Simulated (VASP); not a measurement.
## Al: single point with PBE+D3(BJ)

Al, a slab with vacuum:

```
Al
1.0
     2.86378    0.00000    0.00000
     1.43189    2.48011    0.00000
     0.00000    0.00000   23.51481
Al
4
Direct
  0.00000 0.00000 0.10632
  0.33333 0.33333 0.20575
  0.66619 0.66672 0.30234
  0.99967 0.99992 0.39964
```

* Program: VASP 6.6.1
* Task: single point
* Functional: PBE
* Dispersion: D3(BJ)
* Potentials or basis: VASP PAW PBE potentials, release 64 (Al)
* Cutoff: 400 eV
* k mesh: 11 × 11 × 1
* Occupations: methfessel-paxton, width 0.1 eV
* Spin: no spin polarisation
* Dipole correction: no
* Further INCAR settings: ALGO = Normal; EDIFF = 1e-06; NBANDS = 14; NELMDL = -8

```yaml
Largest_force: 0.163 eV/Å
Band_gap_on_the_k_mesh: zero (bands 6 and 7 overlap by 2.18 eV)
Dispersion_energy_per_atom: -0.256 eV
```

Forces in eV/Å, atoms in the order of the input:
```
Al   0.000  0.000  0.163
Al  -0.001  0.000 -0.154
Al   0.001  0.000  0.003
Al   0.000  0.000 -0.012
```

Levels at points of the mesh, in eV from the Fermi level:
```tsv
k point	band 2	band 3	band 4	band 5	band 6	band 7	band 8	band 9	band 10	band 11
(0.00, 0.00, 0.00)	-9.80	-8.17	-5.85	-3.41	-0.44	2.11	3.51	3.89	5.15	5.31
```

Wall time 3 min on 1 thread of Intel(R) Xeon(R) Processor (Emerald Rapids), on a shared host, peak memory 0.28 GiB.

Caveat: there is no dipole correction, which matters where the two faces differ.
